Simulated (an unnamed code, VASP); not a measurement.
# BaTiO3 in VASP and in the unnamed code

POSCAR

```
BaTiO3
1.0
    2.8273666100      1.6323808700      2.3183934900
   -2.8273666100      1.6323808700      2.3183934900
    0.0000000000     -3.2647617400      2.3183934900
Ba Ti O
1 1 3
Direct
    0.0000000000      0.0000000000      0.0000000000
    0.4845000003      0.4845000003      0.4845000003
    0.5086000008      0.5086000008      0.0175000010
    0.0175000007      0.5086000000      0.5086000018
    0.5086000000      0.0175000007      0.5086000018
```

The input INCAR.step1:

```
PREC = Accurate
ENCUT = 520
ISMEAR = 0
SIGMA = 0.01
LREAL = False
LASPH = True
NELM = 150
LMAXMIX = 4
LDAU = True
LDAUTYPE = 2
LDAUL = -1 2 -1
LDAUU = 0 1 0
LDAUJ = 0 0 0
NBANDS = 28
GGA = PE
ALGO = Normal
EDIFF = 1E-4
LWAVE = True
LCHARG = False
```

INCAR.step2

```
PREC = Accurate
ENCUT = 520
EDIFF = 1E-6
ISMEAR = 0
SIGMA = 0.01
LREAL = False
LASPH = True
NELM = 150
ALGO = Normal
ISIF = 2
LWAVE = False
LCHARG = False
LMAXMIX = 4
LDAU = True
LDAUTYPE = 2
LDAUL = -1 2 -1
LDAUU = 0 1 0
LDAUJ = 0 0 0
LDAUPRINT = 1
METAGGA = R2SCAN
LMIXTAU = True
NBANDS = 28
ISTART = 1
```

The input KPOINTS:

```
Automatic mesh
0
Gamma
  6 6 6
```

Input for the unnamed code:

```yaml
crystal:
  lattice:
    - [2.82736661, 1.63238087, 2.31839349]
    - [-2.82736661, 1.63238087, 2.31839349]
    - [0.0, -3.26476174, 2.31839349]
  atoms:
    - { symbol: Ba, position: [0.0, 0.0, 0.0] }
    - { symbol: Ti, position: [0.48450000032853213, 0.48450000032853213, 0.48450000032853213] }
    - { symbol: O, position: [0.5086000007953776, 0.5086000007953776, 0.017500000952816338] }
    - { symbol: O, position: [0.01750000074752136, 0.5085999999796691, 0.5086000018163812] }
    - { symbol: O, position: [0.5085999999796691, 0.01750000074752136, 0.5086000018163812] }
kpoints:
  mp_grid:
    grid: [6, 6, 6]
    shift: [0.0, 0.0, 0.0]
hamiltonian:
  xc: r2scan
  hubbard:
    - { species: Ti, l: d, u_eff: 1.0 }
scf:
  occupations:
    method: fixed
output:
  eigenvalues: true
```

Alike in both runs: task single point; functional r2SCAN; k mesh 6 × 6 × 6; no spin polarisation; Hubbard terms Ti d U = 1.0 eV.

```csv
,VASP,unnamed code
version,VASP 6.6.1,unnamed code
potentials or method,"VASP PAW PBE potentials, release 64 (Ba_sv, Ti_sv, O), cutoff 520 eV","plane waves, PAW"
occupations,"gaussian, width 0.01 eV",fixed
valence electrons in the cell,40,40
```

|  | VASP | unnamed code | unnamed code less VASP |
| --- | --- | --- | --- |
| gap on the k mesh at the Fermi level (eV) | 2.89 | 2.90 | +0.012 |

VASP's potentials were made for PBE, not for r2SCAN. The programs project onto different local orbitals, so the same U acts differently, and such runs can settle in different states.

Spin-orbit coupling is off throughout.

Run times:

- unnamed code: 14 s of wall time on 1 thread of an Arm Neoverse V1.

Each time is that of a single run on a host shared with other jobs, which can slow it. A time includes anything else that the run computed. The unnamed code was a development build.
